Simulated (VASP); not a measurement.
A run of VASP 6.6.1:

The input POSCAR:

```
BiB2As
1.0
    1.8177519234      1.0494795623      5.9627434105
   -1.8177519234      1.0494795623      5.9627434105
    0.0000000000     -2.0989591246      5.9627434105
As Bi B
1 1 2
Direct
    0.0019147741      0.0019147741      0.0019147741
    0.4992215512      0.4992215512      0.4992215512
    0.6326636109      0.6326636109      0.6326636109
    0.1162000638      0.1162000638      0.1162000638
```

INCAR.step1

```
ALGO = Normal
EDIFF = 1E-8
ENCUT = 500
GGA = PE
ISMEAR = 0
LASPH = True
LCHARG = False
LREAL = False
LWAVE = True
NELM = 100
PREC = Accurate
SIGMA = 0.01
```

The input INCAR.step2:

```
ALGO = Exact
EDIFF = 1E-8
ENCUT = 500
GGA = PE
ISMEAR = 0
ISTART = 1
LASPH = True
LCHARG = False
LOPTICS = True
LREAL = False
LWAVE = True
NBANDS = 104
NELM = 1
PREC = Accurate
SIGMA = 0.01
```

The input INCAR.step3:

```
ALGO = EVGW0
EDIFF = 1E-8
ENCUT = 500
ENCUTGW = 150.0
GGA = PE
ISMEAR = 0
ISTART = 1
LASPH = True
LCHARG = False
LREAL = False
LWAVE = False
NBANDS = 104
NBANDSGW = 22
NELMGW = 1
NOMEGA = 48
PREC = Accurate
PRECFOCK = Fast
SIGMA = 0.01
```

File KPOINTS:

```
k-points
0
Gamma
  4 4 4
```

Potentials or basis: VASP PAW PBE potentials, release 64 (As_GW, Bi_d_GW, B_GW).

Command:

```bash
$ cat potpaw_PBE.64/As_GW/POTCAR potpaw_PBE.64/Bi_d_GW/POTCAR potpaw_PBE.64/B_GW/POTCAR > POTCAR
$ cp INCAR.step1 INCAR
$ mpirun -np 1 vasp_std > vasp.out
$ cp INCAR.step2 INCAR
$ mpirun -np 1 vasp_std > vasp.out
$ cp INCAR.step3 INCAR
$ mpirun -np 1 vasp_std > vasp.out
```

Hardware: 1 thread of AMD EPYC 9R45 96-Core Processor (Zen 5) (shared host).

Problem. How long does it take, and how much memory?

Solution. Wall time 17 min on 1 thread of AMD EPYC 9R45 96-Core Processor (Zen 5) (shared host), peak memory 1.1 GiB. Counts: k points 13.
